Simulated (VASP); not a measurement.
Write the native input for VASP 6.6.1 that does the following.

```
Task                   : single point
Functional             : PBEsol
Potentials or basis    : VASP PAW PBE potentials, release 64 (Th, H)
Cutoff                 : 500 eV
k mesh                 : 6 × 6 × 6
Occupations            : gaussian, width 0.05 eV
Spin                   : no spin polarisation
Dipole correction      : no
Further INCAR settings : ALGO = Normal; EDIFF = 1e-06; NBANDS = 14
```

The structure of ThH lies in POSCAR:

```
ThH
1.0
    0.0000000000      2.5614575235      2.5614575235
    2.5614575235      0.0000000000      2.5614575235
    2.5614575235      2.5614575235      0.0000000000
Th H
1 1
Direct
    0.5000000000      0.5000000000      0.5000000000
    0.0000000000      0.0000000000      0.0000000000
```

The input as run:

INCAR

```
PREC = Accurate
ENCUT = 500
EDIFF = 1E-6
ISMEAR = 0
SIGMA = 0.05
LREAL = False
LASPH = True
NELM = 200
ALGO = Normal
ISIF = 2
LWAVE = False
LCHARG = True
GGA = PS
LELF = True
LVHAR = True
NBANDS = 14
GGA_COMPAT = False
LMAXMIX = 6
```

KPOINTS

```
Automatic mesh
0
Gamma
  6 6 6
```

Potentials or basis: VASP PAW PBE potentials, release 64 (Th, H).

Run with:

```bash
$ cat potpaw_PBE.64/Th/POTCAR potpaw_PBE.64/H/POTCAR > POTCAR
$ mpirun -np 1 vasp_std > vasp.out
```

Results of the run:

- Pressure: 0.1 GPa
- Band gap on the k mesh: zero (an odd number of electrons rules out a gap without spin polarisation)

Caveat: the PAW data sets were made with another functional, which shifts forces and pressure a little; spin-orbit coupling is left out, which moves the levels of the heavy elements; an odd number of electrons without spin polarisation forces a metal; a magnetic or distorted state may lie lower.

Wall time 9.3 s on 1 thread of AMD EPYC 7R13 Processor (Zen 3) (shared host), peak memory 0.14 GiB.
